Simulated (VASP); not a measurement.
A run of VASP 6.6.1:

File INCAR:

```
SYSTEM = MnO
PREC = Accurate ; ENCUT = 700
EDIFF = 1E-6 ; ISMEAR = 0
SIGMA = 0.05 ; LREAL = .False.
LASPH = .True. ; NELM = 200
ALGO = Normal ; ISIF = 2
LWAVE = .False. ; LCHARG = .True.
ISPIN = 2 ; MAGMOM = 4.33 4.33 0.1 0.1
LORBIT = 11 ; LMAXMIX = 4
LDAU = .True. ; LDAUTYPE = 2
LDAUL = 2 -1 ; LDAUU = 8 0
LDAUJ = 0 0 ; LDAUPRINT = 1
GGA = PS ; LELF = .True.
LVHAR = .True. ; NBANDS = 33
GGA_COMPAT = .False.
```

File KPOINTS:

```
Automatic mesh
0
Gamma
  7 7 7
  0 0 0
```

Contents of POSCAR:

```
MnO
1.0
    0.0000000000      2.2220003300      2.2220003300
    4.4440006600      2.2220003300      2.2220003300
    4.4440006600      4.4440006600      0.0000000000
Mn O
2 2
Direct
    0.0000000000      0.0000000000      0.0000000000
    0.0000000000      0.0000000000      0.5000000000
    0.5000000000      0.5000000000      0.0000000000
    0.5000000000      0.5000000000      0.5000000000
```

Potentials or basis: VASP PAW PBE potentials, release 64 (Mn_sv, O).

Command:

```bash
$ cat potpaw_PBE.64/Mn_sv/POTCAR potpaw_PBE.64/O/POTCAR > POTCAR
$ mpirun -np 1 vasp_std > vasp.out
```

Hardware: 1 thread of Intel(R) Xeon(R) Platinum 8488C (Sapphire Rapids), on a shared host.

Q: Estimate the wall time of this run.

A: It took 3.9 min on 1 thread of Intel(R) Xeon(R) Platinum 8488C (Sapphire Rapids), with other jobs on the host, peak memory 0.38 GiB. Counts: scf iterations 15, k points 40.
